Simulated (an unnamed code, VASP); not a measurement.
**Re: VASP beside the unnamed code**

```
Re
1.0
    -1.89752    1.55908    1.39085
     1.55908   -1.89752    1.39085
     3.51415    3.51415   -2.01070
Re
2
Direct
  0.95836 0.04164 0.00000
  0.79164 0.20836 0.50000
```

Alike in both runs: task single point; functional RPBE; k mesh 16 × 16 × 8; occupations fermi-dirac, width 0.1 eV; no spin polarisation.

|  | VASP | unnamed code |
| --- | --- | --- |
| version | VASP 6.6.1 | unnamed code |
| potentials or method | VASP PAW PBE potentials, release 64 (Re) | plane waves (420 eV) with PAW, scalar-relativistic |
| plane-wave cutoff (eV) | 520 | 420 |
| valence electrons in the cell | 14 | 30 |

|  | VASP | unnamed code | unnamed code less VASP |
| --- | --- | --- | --- |
| pressure (GPa) | -13.5 | -12.6 | +0.86 |
| traceless stress, the component that is largest in VASP (GPa) | -0.25 | -0.14 | +0.112 |

VASP's potentials were made for PBE, not for RPBE. With one functional, cell and mesh, what is left measures potentials, basis and numerics. VASP's potentials hold 14 valence electrons a cell and the unnamed code's 30, so a difference there can come from the potentials and not from the codes.

Spin-orbit coupling is off throughout.

Run times:

- unnamed code: 2.7 s of wall time on 2 threads of an AMD EPYC 9R45 (Zen 5).

Each time is that of a single run on a host shared with other jobs, which can slow it. A run may also have computed things that aren't shown. The unnamed code was a development build. These times show the scale of the cost.
